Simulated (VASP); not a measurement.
# BeH2 (R-3m) in VASP: single point with PBE

Aim: the single point of BeH2 with PBE.

Program: VASP 6.6.1. These are calculated values, not measurements. Logs are shortened: lines on timing, memory, paths and dates and some standing lists are left out, and cuts for length are marked.

### Step 1. The cell of the first run

The structure is trigonal, space group R-3m (No. 166). The conventional cell has a = 2.324 Å, b = 2.324 Å, c = 15.257 Å, α = 90.00°, β = 90.00°, γ = 120.00°. Within 2.1 Å of Be (site symmetry -3m) lie 6 H at 1.60 Å. Within 2.1 Å of H (site symmetry 3m) lie 3 Be at 1.60 Å.

### Step 2. Single point, PBE

File INCAR:

```
PREC     = Accurate       # precision mode
ENCUT    = 600            # plane-wave cutoff, eV
EDIFF    = 1E-6           # SCF threshold, eV
ISMEAR   = 0              # smearing method
SIGMA    = 0.1            # smearing width, eV
LREAL    = False          # projectors in reciprocal space
LASPH    = True           # aspherical terms in the spheres
NELM     = 120            # most SCF steps
ALGO     = Normal         # electronic algorithm
ISIF     = 2              # what is computed and relaxed
LWAVE    = False          # write WAVECAR
LCHARG   = False          # write CHGCAR
GGA      = PE             # functional
NBANDS   = 13             # bands
GGA_COMPAT= False
```

File KPOINTS:

```
regular mesh
0
Gamma
  6 4 6
```

File POSCAR:

```
BeH2
1.0
    1.1617713464     -2.0122469987      0.0000000000
   -3.4853140392     -2.0122469987      0.0000000000
    0.0000000000      1.3414979991     -5.0855084530
Be H
2 4
Direct
    0.2500000000      0.7500000000      0.5000000000
    0.7500000000      0.2500000000      0.5000000000
    0.6643221059      0.5547740353      0.3286442118
    0.1643221059      0.0547740353      0.3286442118
    0.8356778941      0.9452259647      0.6713557882
    0.3356778941      0.4452259647      0.6713557882
```

Potentials or basis: VASP PAW PBE potentials, release 64 (Be, H).

Launch:

```sh
$ cat potpaw_PBE.64/Be/POTCAR potpaw_PBE.64/H/POTCAR > POTCAR
$ mpirun -np 1 vasp_std > vasp.out
```

OUTCAR:

```text
PREC = Accurate
   ENCUT = 600
   EDIFF = 1E-6
   ISMEAR = 0
   LREAL = False
   LASPH = True
   NELM = 120
   ISIF = 2
   GGA = PE

 ion  position               nearest neighbor table
   1  0.250  0.750  0.500-   5 1.60   3 1.60   4 1.60   5 1.60   6 1.60   3 1.60   2 2.32   2 2.32
                             2 2.32   2 2.32
   2  0.750  0.250  0.500-   6 1.60   4 1.60   4 1.60   5 1.60   6 1.60   3 1.60   1 2.32   1 2.32
                             1 2.32   1 2.32
   3  0.664  0.555  0.329-   1 1.60   1 1.60   2 1.60
   4  0.164  0.055  0.329-   2 1.60   1 1.60   2 1.60
   5  0.836  0.945  0.671-   1 1.60   2 1.60   1 1.60
   6  0.336  0.445  0.671-   2 1.60   2 1.60   1 1.60

  LATTYP: Found a base centered monoclinic cell.
 ALAT       =    10.2591033616
 B/A-ratio  =     0.2264859424
 C/A-ratio  =     0.3922851594
 COS(beta)  =    -0.1307617198

  Lattice vectors:

 A1 = (   0.0000000000,   1.3414979991,  -5.0855084530)
 A2 = (   1.1617713464,  -0.6707489996,  -5.0855084530)
 A3 = (  -3.4853140392,  -2.0122469987,   0.0000000000)

Analysis of symmetry for initial positions (statically):
=====================================================================
 Subroutine PRICEL returns following result:

  LATTYP: Found a trigonal (rhomboedric) cell.
 ALAT       =     5.2594688997
 COS(alpha) =     0.9024139960

  Lattice vectors:

 A1 = (  -1.1617713464,  -0.6707489996,  -5.0855084530)
 A2 = (   0.0000000000,   1.3414979991,  -5.0855084530)
 A3 = (   1.1617713464,  -0.6707489996,  -5.0855084530)

   2 primitive cells build up your supercell.

 Routine SETGRP: Setting up the symmetry group for a
 base centered monoclinic supercell.

 Subroutine GETGRP returns: Found  4 space group operations
 (whereof  4 operations were pure point group operations)
 out of a pool of  4 trial point group operations.

The static configuration has the point symmetry C_2h.

Analysis of symmetry for dynamics (positions and initial velocities):
=====================================================================
 Subroutine PRICEL returns following result:

  LATTYP: Found a trigonal (rhomboedric) cell.
 ALAT       =     5.2594688997
 COS(alpha) =     0.9024139960

  Lattice vectors:

 A1 = (  -1.1617713464,  -0.6707489996,  -5.0855084530)
 A2 = (   0.0000000000,   1.3414979991,  -5.0855084530)
 A3 = (   1.1617713464,  -0.6707489996,  -5.0855084530)

   2 primitive cells build up your supercell.

 Routine SETGRP: Setting up the symmetry group for a
 base centered monoclinic supercell.

 Subroutine GETGRP returns: Found  4 space group operations
[... 116 lines left out ...]
   NELECT =       8.0000    total number of electrons
   NUPDOWN=      -1.0000    fix difference up-down
   EMIN   =  10.00;   EMAX   =-10.00  energy-range for DOS
   EFERMI =   0.00;   METHOD = LEGACY
   ISMEAR =     0;   SIGMA  =   0.10  broadening in eV -4-tet -1-fermi 0-gaus
   EFERMI_NEDOS =   21; number of points for ismear=-14 and -15
   IALGO  =     38    algorithm
   IMIX   =      4    mixing-type and parameters
     AMIX     =   0.40;   BMIX     =  1.00
     AMIX_MAG =   1.60;   BMIX_MAG =  1.00
  volume/ion in A,a.u.               =       7.93        53.49
  Fermi-wavevector in a.u.,A,eV,Ry     =   0.903731  1.707805 11.112293  0.816730
  Thomas-Fermi vector in A             =   2.027093
   LORBIT       =      0    0 simple, 1 ext, 2 COOP (PROOUT), +10 PAW based schemes
   GGA     = PE    functional components
   LHFCALC =     F    Hartree Fock is set to
   AEXX    =    0.0000 exact exchange contribution
   IVDW    =     0    specifies the selected vdW correction
   LEPSILON=     F    determine dielectric tensor
   LRPA    =     F    only Hartree local field effects (RPA)
 non-spin polarized calculation
 Gauss-broadening in eV      SIGMA  =   0.10
  energy-cutoff  :      600.00
  volume of cell :       47.56
 maximum number of plane-waves:      1612
 NGX is ok and might be reduce to    20
   NGX =  9   NGY = 17   NGZ = 21

 number of electron       7.9999999 magnetization

 Free energy of the ion-electron system (eV)
  ---------------------------------------------------
  ext. energy  EPLUGINS =         0.00000000
  ---------------------------------------------------
  free energy    TOTEN  =       -20.81978222 eV

  energy without entropy =      -20.81978222  energy(sigma->0) =      -20.81978222

 E-fermi :  -0.7959     XC(G=0):  -7.6661

 val. band max:       -1.2234460479   @ k =   0.5000   0.0000   0.1667
 cond. band min:       3.4485393730   @ k =   0.0000   0.0000   0.0000
 fundamental gap:      4.6719854209
 Fermi energy:        -0.7958741472

 k-point     1 :       0.0000    0.0000    0.0000
  band No.  band energies     occupation
      1     -10.3836      2.00000
      2      -5.6229      2.00000
      3      -5.4744      2.00000
      4      -1.3139      2.00000
      5       3.4485      0.00000
      6       4.3468      0.00000
      7       4.8550      0.00000
      8      11.5533      0.00000
      9      11.5968      0.00000
     10      13.8159      0.00000
     11      15.1827      0.00000
     12      16.2821      0.00000
     13      17.0270      0.00000
[... 354 lines left out ...]
  band No.  band energies     occupation
      1      -7.7892      2.00000
      2      -4.9404      2.00000
      3      -2.6168      2.00000
      4      -1.3832      2.00000
      5       4.5972      0.00000
      6       5.4697      0.00000
      7       6.9308      0.00000
      8       7.4050      0.00000
      9       7.8100      0.00000
     10      10.9229      0.00000
     11      11.1070      0.00000
     12      12.5471      0.00000
     13      12.9066      0.00000

 [... further k-points ...]
[... 5 lines left out ...]
  --------------------------------------------------------------------------------------
  -------------------------------------------------------------------------------------
  Total       -0.0106573      0.0358650      0.0148840     -0.0402895      0.0195631      0.0338843
  in kB       -0.3590558      1.2083301      0.5014577     -1.3573959      0.6591017      1.1415975
  external PRESSURE =       0.4502440 kB  Pullay stress =       0.0000000 kB

 VOLUME and BASIS-vectors are now :
 -----------------------------------------------------------------------------
  energy-cutoff  :      600.00
  volume of cell :       47.56
      direct lattice vectors                 reciprocal lattice vectors
     1.161771346 -2.012246999  0.000000000     0.215188643 -0.372717664 -0.098318586
    -3.485314039 -2.012246999  0.000000000    -0.215188643 -0.124239221 -0.032772862
     0.000000000  1.341497999 -5.085508453     0.000000000  0.000000000 -0.196637172

 POSITION                                       TOTAL-FORCE (eV/Angst)
 -----------------------------------------------------------------------------------
     -2.32354     -1.34150     -2.54275         0.000000      0.000000     -0.000000
     -0.00000     -1.34150     -2.54275         0.000000      0.000000     -0.000000
     -1.16177     -2.01225     -1.67132         0.009723      0.005614      0.006900
      0.00000     -0.00000     -1.67132         0.009723      0.005614      0.006900
     -2.32354     -2.68300     -3.41419        -0.009723     -0.005614     -0.006900
     -1.16177     -0.67075     -3.41419        -0.009723     -0.005614     -0.006900
 -----------------------------------------------------------------------------------
    total drift:                                0.000000      0.000000     -0.000000

  FREE ENERGIE OF THE ION-ELECTRON SYSTEM (eV)
  ---------------------------------------------------
  free  energy   TOTEN  =       -20.8197822226 eV

  energy  without entropy=      -20.8197822225  energy(sigma->0) =      -20.81978222
```

OSZICAR:

```text
N       E                     dE             d eps       ncg     rms          rms(c)
DAV:   1     0.218283538070E+01    0.21828E+01   -0.35526E+03  1222   0.549E+02
DAV:   2    -0.210042005840E+02   -0.23187E+02   -0.22080E+02  1540   0.103E+02
DAV:   3    -0.218926810201E+02   -0.88848E+00   -0.88630E+00  1681   0.171E+01
DAV:   4    -0.218959756242E+02   -0.32946E-02   -0.32944E-02  1363   0.112E+00
DAV:   5    -0.218959888584E+02   -0.13234E-04   -0.13234E-04  1677   0.719E-02    0.532E+00
DAV:   6    -0.211842330864E+02    0.71176E+00   -0.31798E-01  1347   0.220E+00    0.309E+00
DAV:   7    -0.208027412831E+02    0.38149E+00   -0.75354E-01  1412   0.352E+00    0.418E-01
DAV:   8    -0.208201520295E+02   -0.17411E-01   -0.21757E-02  1332   0.774E-01    0.128E-01
DAV:   9    -0.208196839813E+02    0.46805E-03   -0.32173E-03  1487   0.266E-01    0.351E-02
DAV:  10    -0.208197701608E+02   -0.86180E-04   -0.15667E-04  1412   0.726E-02    0.888E-03
DAV:  11    -0.208197809760E+02   -0.10815E-04   -0.80485E-06  1467   0.201E-02    0.652E-03
DAV:  12    -0.208197821965E+02   -0.12205E-05   -0.41919E-06  1392   0.133E-02    0.591E-04
DAV:  13    -0.208197822226E+02   -0.26040E-07   -0.62065E-08  1151   0.170E-03
   1 F= -.20819782E+02 E0= -.20819782E+02  d E =-.200968E-10
```

Wall time 46 s (1 thread of Intel Xeon 8259CL, shared host); peak memory 0.18 GiB.

What came out:

| Quantity | Value |
| --- | --- |
| Free energy | -20.8198 eV |
| Pressure | 0.0 GPa |
| Largest force | 0.013 eV/Å |
| Band gap on the k mesh | 4.67 eV |

Forces on the atoms (eV/Å):
```
Be   0.000  0.000  0.000
Be   0.000  0.000  0.000
H    0.010  0.006  0.007
H    0.010  0.006  0.007
H   -0.010 -0.006 -0.007
H   -0.010 -0.006 -0.007
```

Stress tensor (GPa, compression positive):
```
-0.04 -0.14  0.11
-0.14  0.12  0.07
 0.11  0.07  0.05
```

Caveat: the k points lie up to 0.46 Å⁻¹ apart. A k mesh can miss the band edges.
